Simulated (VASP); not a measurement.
Crystal: Au.

```
CELL_PARAMETERS angstrom
1.41831 -2.45715 0.00000
1.41831 2.45715 0.00000
0.00000 0.00000 4.76197
ATOMIC_POSITIONS crystal
Au 0.66660 0.33340 0.25000
Au 0.33340 0.66660 0.75000
```

This isn't the form of Au at room conditions, which is fcc.

- Program: VASP 6.6.1
- Task: relaxation of cell and atoms
- Functional: PBEsol
- Potentials or basis: VASP PAW PBE potentials, release 64 (Au)
- Cutoff: 500 eV
- k mesh: 18 × 18 × 10
- Occupations: fermi-dirac, width 0.15 eV
- Spin: no spin polarisation

At the start: pressure 4.6 GPa; volume 16.60 Å³/atom.

Problem. How do energy, volume and symmetry change on relaxing?

Solution. Over 9 steps the energy falls by 5.8 meV/atom and the volume is 17.01 Å³/atom (+2.5 %); space group P6_3/mmc (No. 194, to 0.1 Å) before and after.

The path:
```tsv
step	energy change (eV)	largest force (eV/Å)	pressure (GPa)	volume (Å³)
1	0.0000	0.0002	4.59	33.19
2	0.0209	0.0002	-6.57	35.53
3	-0.0116	0.0002	-0.05	34.03
4	-0.0116	0.0002	0.03	34.02
5	-0.0116	0.0002	0.03	34.02
6	-0.0116	0.0002	0.03	34.01
7	-0.0116	0.0002	0.03	34.01
8	-0.0116	0.0002	-0.06	34.03
9	-0.0116	0.0002	0.00	34.02
```

Final structure:
```
Au
1.0
     1.43099   -2.47891    0.00000
     1.43099    2.47891    0.00000
     0.00000    0.00000    4.79526
Au
2
Direct
  0.66661 0.33339 0.25000
  0.33339 0.66661 0.75000
```

Caveat: the PAW data sets were made with another functional, which shifts forces and pressure a little.

Time and hardware: the PBEsol cell relaxation behind this (2 atoms in its input) took 22 min of wall time on one MPI rank of virtual AMD Turin. Launch command: `mpirun -np 1 vasp_std > vasp.out`. The host was shared with other jobs, which can slow a run.
